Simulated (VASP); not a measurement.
Set up this calculation in VASP 6.6.1, as the native input.

| Quantity | Value |
| --- | --- |
| Task | single point |
| Functional | r2SCAN |
| Potentials or basis | VASP PAW PBE potentials, release 64 (Ga_d, N_h) |
| Cutoff | 1460 eV |
| k mesh | 12 × 12 × 6 |
| Occupations | gaussian, width 0.02 eV |
| Spin | no spin polarisation |
| Dipole correction | no |
| Further INCAR settings | ALGO = Normal; EDIFF = 1e-06; NBANDS = 26 |

The system is GaN.

```xyz
4
Lattice="3.2146 0.0000 0.0000 -1.6073 2.7839 0.0000 0.0000 0.0000 5.2349" Properties=species:S:1:pos:R:3 pbc="T T T"
Ga    0.0000    1.8560   -0.0047
Ga    1.6073    0.9280    2.6128
N     0.0000    1.8560    1.9678
N     1.6073    0.9280    4.5852
```

These files were run (other wordings do the same):

POSCAR

```
GaN
1.0
    3.2146163023      0.0000000000      0.0000000000
   -1.6073081511      2.7839393812      0.0000000000
    0.0000000000      0.0000000000      5.2349222991
Ga N
2 2
Direct
    0.3333333333      0.6666666667     -0.0008898959
    0.6666666667      0.3333333333      0.4991101041
    0.3333333333      0.6666666667      0.3758898959
    0.6666666667      0.3333333333      0.8758898959
```

INCAR.step1

```
SYSTEM = GaN
PREC = Accurate
ENCUT = 1460
ISMEAR = 0
SIGMA = 0.02
LREAL = .FALSE.
LASPH = .TRUE.
NELM = 120
NBANDS = 26
GGA = PE
ALGO = Normal
EDIFF = 1E-5
LWAVE = .TRUE.
LCHARG = .FALSE.
GGA_COMPAT = .FALSE.
```

INCAR.step2

```
SYSTEM = GaN
PREC = Accurate
ENCUT = 1460
EDIFF = 1E-6
ISMEAR = 0
SIGMA = 0.02
LREAL = .FALSE.
LASPH = .TRUE.
NELM = 120
ALGO = Normal
ISIF = 2
LWAVE = .FALSE.
LCHARG = .TRUE.
METAGGA = R2SCAN
LMIXTAU = .TRUE.
LELF = .TRUE.
LVHAR = .TRUE.
NBANDS = 26
ISTART = 1
GGA_COMPAT = .FALSE.
```

KPOINTS

```
Automatic mesh
0
G
  12 12 6
  0 0 0
```

Potentials or basis: VASP PAW PBE potentials, release 64 (Ga_d, N_h).

Launch:

```console
$ cat potpaw_PBE.64/Ga_d/POTCAR potpaw_PBE.64/N_h/POTCAR > POTCAR
$ cp INCAR.step1 INCAR
$ mpirun -np 1 vasp_std > vasp.out
$ cp INCAR.step2 INCAR
$ mpirun -np 1 vasp_std > vasp.out
```

Results of the run:

```json
{"Pressure": "-4.5 GPa", "Band gap on the k mesh": "2.14 eV"}
```

Caveat: the cell stands under tension; the PAW data sets were made with another functional, which shifts forces and pressure a little.

It took 16 min on 1 thread of Intel(R) Xeon(R) Platinum 8488C (Sapphire Rapids) (shared host), peak memory 0.62 GiB.
